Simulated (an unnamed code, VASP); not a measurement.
Two plane-wave programs on PbO2

```
Pb O
1.0
     3.36901    0.00000    0.00000
    -1.68450    2.91765    0.00000
     0.00000    0.00000   28.78876
Pb O
1 2
Direct
  0.00000 0.00000 0.31262
  0.33333 0.66667 0.34875
  0.66667 0.33333 0.27649
```

Alike in both runs: task single point; functional LDA; k mesh 12 × 12 × 1; no spin polarisation.

|  | VASP | unnamed code |
| --- | --- | --- |
| version | VASP 6.6.1 | unnamed code |
| potentials or method | VASP PAW LDA potentials, release 64 (Pb_d, O) | plane waves, PAW |
| plane-wave cutoff (eV) | 520 | 420 |
| occupations | gaussian, width 0.01 eV | fixed |
| valence electrons in the cell | 26 | 26 |

```tsv
	VASP	unnamed code	unnamed code less VASP
gap on the k mesh at the Fermi level (eV)	1.37	1.37	-0.001
rms of the force components (eV/Å)	0.065	0.084	+0.0199
```

LDA's correlation is that of Perdew and Zunger in VASP and of Perdew and Wang (1992) in the unnamed code. Atom by atom the forces differ by 0.020 eV/Å (rms over components).

Neither program's run includes spin-orbit coupling.

Run times:

|  | VASP | unnamed code |
| --- | --- | --- |
| wall time | not given | 3.5 s |
| run on | 1 core | 2 threads |
| processor | Intel Xeon 8259CL | AMD EPYC 7R13 (Zen 3) |
| launch command | `mpirun -np 1 vasp_std > vasp.out` | `dft run input.yaml --threads 2 --pin off --max-ram 20275MiB --backend cpu --events-out ev --progress --plain --runs-dir out` |

Each time is that of a single run on a host shared with other jobs, which can slow it. A time includes anything else that the run computed. The unnamed code was a development build.
